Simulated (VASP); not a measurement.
# Tb4WO: relaxation of cell and atoms with PBE

Crystal: Tb4WO.

```xyz
6
Lattice="3.4720 0.0000 0.0000 0.0000 3.4720 0.0000 0.0000 0.0000 10.1271" Properties=species:S:1:pos:R:3 pbc="T T T"
Tb    1.7360    1.7360    2.4642
Tb    0.0000    0.0000    7.5354
Tb    1.7360    1.7360    9.2993
Tb    0.0000    0.0000    0.7648
W     1.7360    1.7360    6.5494
O     0.0000    0.0000    3.7683
```

The cell was generated, and may not be a known phase.

- Program: VASP 6.6.1
- Task: relaxation of cell and atoms
- Functional: PBE
- Potentials or basis: VASP PAW PBE potentials, release 64 (Tb_3, W_sv, O), 4f in core
- Cutoff: 600 eV
- k mesh: 5 × 5 × 2
- Occupations: gaussian, width 0.2 eV
- Spin: no spin polarisation
- Dipole correction: no
- Further INCAR settings: ALGO = Normal; EDIFF = 1e-07; IBRION = 2; EDIFFG = -0.08; NSW = 36; ISIF = 3

```yaml
Relaxed_volume: 24.70 Å³/atom
Relaxed_cell: a = 3.645 Å, b = 3.645 Å, c = 11.158 Å, α = 90.00°, β = 90.00°, γ = 90.00°
Space_group_after_relaxing_to_0.1_Å: P4mm (No. 99)
Energy_gained_by_relaxing: 1221.8 meV/atom
Ionic_steps: 18
Pressure_after_relaxing: 0.0 GPa
Largest_force_after_relaxing: 0.053 eV/Å
Band_gap_on_the_k_mesh: zero (bands 28 and 29 overlap by 0.30 eV)
```

Forces on the atoms (eV/Å):
```
Tb   0.000  0.000 -0.024
Tb   0.000  0.000  0.003
Tb   0.000  0.000 -0.053
Tb   0.000  0.000  0.031
W    0.000  0.000  0.038
O    0.000  0.000  0.005
```

Stress tensor (GPa, compression positive):
```
-0.05  0.00  0.00
 0.00 -0.05  0.00
 0.00  0.00  0.15
```

The path:
```
step  energy change (eV)  largest force (eV/Å)  pressure (GPa)  volume (Å³)
   1              0.0000                6.9993           19.94       122.08
   2             -3.5059                2.7069           -6.16       172.48
   3             -3.5722                3.2003           -4.07       164.34
   4             -4.8662                2.4602           -3.35       158.30
   5             -6.6138                1.5674            1.87       144.08
   6             -6.6429                2.1030            3.86       141.09
   7             -6.7714                2.4729           -0.53       153.50
   8             -6.9119                1.2772            0.49       148.33
   9             -7.1128                0.7624           -0.96       150.20
  10             -7.1722                0.8750           -2.16       151.98
  11             -7.2479                0.3330            1.04       145.15
  12             -7.2500                0.3801            0.57       146.06
  13             -7.2839                0.2823            0.41       146.69
  14             -7.3214                0.2686            0.17       148.26
  15             -7.3280                0.1019           -0.47       149.30
  16             -7.3281                0.1030           -0.44       149.25
  17             -7.3295                0.1088            0.32       147.55
  18             -7.3307                0.0532            0.01       148.23
```

Final structure:
```yaml
crystal:
  lattice:
    - [3.64476, 0.00000, 0.00000]
    - [0.00000, 3.64476, 0.00000]
    - [0.00000, 0.00000, 11.15808]
  atoms:
    - { symbol: Tb, position: [0.50000, 0.50000, 0.35742] }
    - { symbol: Tb, position: [0.00000, 0.00000, 0.70043] }
    - { symbol: Tb, position: [0.50000, 0.50000, 0.90035] }
    - { symbol: Tb, position: [0.00000, 0.00000, 0.11818] }
    - { symbol: W, position: [0.50000, 0.50000, 0.60956] }
    - { symbol: O, position: [0.00000, 0.00000, 0.31406] }
```

Levels at points of the mesh, in eV from the Fermi level:
```tsv
k point	band 24	band 25	band 26	band 27	band 28	band 29	band 30	band 31	band 32	band 33
(0.00, 0.00, 0.00)	-2.43	-1.19	-0.76	-0.46	-0.46	-0.19	0.37	0.37	1.21	1.92
(0.00, 0.00, 0.50)	-2.16	-1.11	-0.85	-0.53	-0.46	0.01	0.39	0.39	1.05	1.75
```

Wall time 19 min on 1 thread of AMD EPYC 7R43 64-Core Processor (Zen 3), on a shared host, peak memory 0.25 GiB.

Caveat: the k points lie up to 0.34 Å⁻¹ apart in the final cell; the volume moved by over 15 % at a fixed basis, so the end points are rough; spin-orbit coupling is left out, which moves the levels of the heavy elements; the 4f electrons are frozen in the core, so they carry no moment and show no levels; the run has no spin polarisation; the relaxation stopped at a loose force limit of 0.08 eV/Å, so its end isn't a converged minimum. Spin polarisation is off, so any magnetic state and its effect on volume and gap are missing.
